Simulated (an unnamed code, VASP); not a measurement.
## GaN: VASP beside the unnamed code

File INCAR:

```
SYSTEM = GaN
ALGO = Normal
EDIFF = 1E-7
ENCUT = 520
GGA = PE
ISIF = 2
ISMEAR = 0
LASPH = .True.
LCHARG = .True.
LELF = .True.
LREAL = .False.
LVHAR = .True.
LWAVE = .False.
NBANDS = 26
NELM = 80
PREC = Accurate
SIGMA = 0.05
```

The input KPOINTS:

```
k-points
0
Gamma
  12 12 6
  0 0 0
```

Contents of POSCAR:

```
GaN
1.0
    3.1799996605      0.0000000000      0.0000000000
   -1.5899998303      2.7539604900      0.0000000000
    0.0000000000      0.0000000000      5.1660000000
Ga N
2 2
Direct
    0.3333333333      0.6666666667      0.0464576074
    0.6666666667      0.3333333333      0.5000000000
    0.3333333333      0.6666666667      0.3750000000
    0.6666666667      0.3333333333      0.8750000000
```

Input for the unnamed code:

```yaml
crystal:
  lattice:
    - [3.1799996605, 0.0, 0.0]
    - [-1.5899998303, 2.75396049, 0.0]
    - [0.0, 0.0, 5.166]
  atoms:
    - { symbol: Ga, position: [0.3333333333, 0.6666666667, 0.0464576074] }
    - { symbol: Ga, position: [0.6666666667, 0.3333333333, 0.5] }
    - { symbol: "N", position: [0.3333333333, 0.6666666667, 0.375] }
    - { symbol: "N", position: [0.6666666667, 0.3333333333, 0.875] }
basis:
  ecutwfc: 420
kpoints:
  mp_grid: { grid: [12, 12, 6] }
hamiltonian:
  xc: pbe
scf:
  occupations: { method: gaussian, width: 0.05 }
output:
  forces: true
  stress: true
  eigenvalues: true
```

Alike in both runs: task single point; functional PBE; k mesh 12 × 12 × 6; occupations gaussian, width 0.05 eV; no spin polarisation.

```csv
,VASP,unnamed code
version,VASP 6.6.1,unnamed code
potentials or method,"VASP PAW PBE potentials, release 64 (Ga_d, N), cutoff 520 eV","scalar-relativistic, plane waves, PAW"
valence electrons in the cell,36,36
```

|  | VASP | unnamed code | unnamed code less VASP |
| --- | --- | --- | --- |
| gap on the k mesh at the Fermi level (eV) | 1.20 | 1.21 | +0.007 |
| least direct gap on the mesh (eV) | 1.20 | 1.21 | +0.007 |
| pressure (GPa) | 12.8 | 12.9 | +0.12 |
| traceless stress, the component that is largest in VASP (GPa) | 18.01 | 18.51 | +0.498 |
| rms of the force components (eV/Å) | 2.769 | 2.812 | +0.0428 |

Atom by atom the forces differ by 0.049 eV/Å (rms over components).

How long it took:

- unnamed code: 3.1 s of wall time on 2 threads of an Intel Xeon Platinum 8488C (Sapphire Rapids), started by `dft run input.yaml --threads 2 --pin off --max-ram 5120MiB --backend cpu --events-out ev --progress --plain --runs-dir out`.

Each run was timed once on a shared host, so it is rough. A run may also have computed things that aren't shown. The unnamed code was a development build. These times show the scale of the cost.
